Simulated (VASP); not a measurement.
Set up this calculation in VASP 6.6.1, as the native input.

| Property | Result |
| --- | --- |
| Task | single point |
| Functional | HSE06 |
| Potentials or basis | VASP PAW PBE potentials, release 64 (Hg, Se) |
| Cutoff | 400 eV |
| k mesh | 6 × 6 × 6 |
| Occupations | fermi-dirac, width 0.02 eV |
| Spin | no spin polarisation |
| Dipole correction | no |
| Grid for exact exchange (PRECFOCK) | Normal |
| Further INCAR settings | ALGO = Normal; EDIFF = 1e-06; NBANDS = 16 |
| Share of exact exchange | 0.25 |
| Screening parameter | 0.2079 1/Å |

HgSe:

```
Hg Se
1.0
     0.00000    3.09267    3.09267
     3.09267    0.00000    3.09267
     3.09267    3.09267    0.00000
Hg Se
1 1
Direct
  0.00000 0.00000 0.00000
  0.25000 0.25000 0.25000
```

One way to write it, as run:

POSCAR

```
HgSe
1.0
    0.0000000000      3.0926650429      3.0926650429
    3.0926650429      0.0000000000      3.0926650429
    3.0926650429      3.0926650429      0.0000000000
Hg Se
1 1
Direct
    0.0000000000      0.0000000000      0.0000000000
    0.2500000000      0.2500000000      0.2500000000
```

INCAR.step1

```
SYSTEM = HgSe
  PREC = Accurate
  ENCUT = 400
  EDIFF = 1E-5
  ISMEAR = -1
  SIGMA = 0.02
  LREAL = .FALSE.
  LASPH = .TRUE.
  NELM = 120
  ALGO = Normal
  ISIF = 2
  LWAVE = .TRUE.
  LCHARG = .FALSE.
  GGA = PE
  NBANDS = 16
  GGA_COMPAT = .FALSE.
```

INCAR.step2

```
SYSTEM = HgSe
  PREC = Accurate
  ENCUT = 400
  EDIFF = 1E-6
  ISMEAR = -1
  SIGMA = 0.02
  LREAL = .FALSE.
  LASPH = .TRUE.
  NELM = 120
  ALGO = Normal
  ISIF = 2
  LWAVE = .FALSE.
  LCHARG = .FALSE.
  GGA = PE
  LHFCALC = .TRUE.
  HFSCREEN = 0.2079
  PRECFOCK = Normal
  ISTART = 1
  NBANDS = 16
  GGA_COMPAT = .FALSE.
```

KPOINTS

```
Automatic mesh
0
G
  6 6 6
  0 0 0
```

Potentials or basis: VASP PAW PBE potentials, release 64 (Hg, Se).

Run with:

```sh
$ cat potpaw_PBE.64/Hg/POTCAR potpaw_PBE.64/Se/POTCAR > POTCAR
$ cp INCAR.step1 INCAR
$ mpirun -np 1 vasp_std > vasp.out
$ cp INCAR.step2 INCAR
$ mpirun -np 1 vasp_std > vasp.out
```

Results of the run:

- Pressure: 0.0 GPa
- Band gap on the k mesh: zero (filled and empty bands touch)

Caveat: the PAW data sets were made with another functional, which shifts forces and pressure a little; spin-orbit coupling is left out, which moves the levels of the heavy elements.

Wall time 55 min on 1 thread of Oxide Virtual Turin-like Processor (shared host), peak memory 0.26 GiB.
